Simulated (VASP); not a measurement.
A run of VASP 6.6.1 is set up as follows.

INCAR

```
SYSTEM = Si
PREC = Accurate
ENCUT = 500
EDIFF = 1E-6
ISMEAR = 0
SIGMA = 0.02
LREAL = .False.
LASPH = .True.
NELM = 120
ALGO = Normal
ISIF = 2
LWAVE = .False.
LCHARG = .False.
GGA = PE
IVDW = 12
NBANDS = 11
GGA_COMPAT = .False.
```

The input KPOINTS:

```
Automatic mesh
0
Gamma
  10 10 10
  0 0 0
```

Contents of POSCAR:

```
Si
1.0
    0.0000000000      2.7107384823      2.7107384823
    2.7107384823      0.0000000000      2.7107384823
    2.7107384823      2.7107384823      0.0000000000
Si
2
Direct
    0.0000000000      0.0000000000      0.0000000000
    0.2500000000      0.2500000000      0.2500000000
```

Potentials or basis: VASP PAW PBE potentials, release 64 (Si).

The run is started by

```sh
$ cat potpaw_PBE.64/Si/POTCAR > POTCAR
$ mpirun -np 1 vasp_std > vasp.out
```

**Question.** Estimate the dispersion energy per atom.

**Answer.** -0.316 eV.

**Question.** Predict the band gap on the k mesh.

**Answer.** 0.57 eV (least direct gap 2.57 eV).

**Question.** Estimate the pressure.

**Answer.** -0.1 GPa.

A k mesh can miss the band edges.

Run time: the PBE+D3(BJ) single point behind this (2 atoms in its input) took 9.2 s of wall time on one MPI rank of Intel Xeon 8481C. The host was shared with other jobs.
